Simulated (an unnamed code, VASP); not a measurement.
Two plane-wave programs on Si3N4

```
Si N
1.0
     7.78530    0.00000    0.00000
    -3.89265    6.74227    0.00000
     0.00000    0.00000    5.64310
Si N
12 16
Direct
  0.08060 0.50050 0.67750
  0.49950 0.58010 0.67750
  0.41990 0.91940 0.67750
  0.50050 0.08060 0.17750
  0.58010 0.49950 0.17750
  0.91940 0.41990 0.17750
  0.23860 0.15470 0.46420
  0.84530 0.08390 0.46420
  0.91610 0.76140 0.46420
  0.15470 0.23860 0.96420
  0.08390 0.84530 0.96420
  0.76140 0.91610 0.96420
  0.00000 0.00000 0.50000
  0.00000 0.00000 0.00000
  0.33333 0.66667 0.63310
  0.66667 0.33333 0.13310
  0.65310 0.61100 0.45700
  0.38900 0.04210 0.45700
  0.95790 0.34690 0.45700
  0.61100 0.65310 0.95700
  0.04210 0.38900 0.95700
  0.34690 0.95790 0.95700
  0.31840 0.30880 0.72750
  0.69120 0.00960 0.72750
  0.99040 0.68160 0.72750
  0.30880 0.31840 0.22750
  0.00960 0.69120 0.22750
  0.68160 0.99040 0.22750
```

Alike in both runs: task relaxation of the atoms; functional PBE; k mesh 4 × 4 × 5; occupations fermi-dirac, width 0.02 eV; no spin polarisation.

|  | VASP | unnamed code |
| --- | --- | --- |
| version | VASP 6.6.1 | unnamed code |
| potentials or method | VASP PAW PBE potentials, release 64 (Si, N) | plane-wave PAW, scalar-relativistic |
| plane-wave cutoff (eV) | 520 | 420 |
| valence electrons in the cell | 128 | 128 |

|  | VASP | unnamed code | unnamed code less VASP |
| --- | --- | --- | --- |
| gap on the k mesh at the Fermi level, each at its own relaxed structure (eV) | 4.67 | 4.68 | +0.007 |

The unnamed code's warnings: stress scf threshold loose.

Cost of the runs:

|  | VASP | unnamed code |
| --- | --- | --- |
| wall time | not given | 229 s |
| run on | 1 MPI rank | 1 thread |
| processor | AMD EPYC 7R13 (Zen 3) | Arm Neoverse V1 |
| GPUs | 1 NVIDIA H100 GPU | none |
| launch command | `mpirun -np 1 vasp_std > vasp.out` | `dft run input.yaml --threads 1 --pin off --max-ram 2560MiB --backend cpu --events-out ev --progress --plain --runs-dir out` |

Each time is that of a single run on a host shared with other jobs, which can slow it. The unnamed code's time covers its whole relaxation, of 5 steps. The unnamed code was a development build. These times show the scale of the cost.
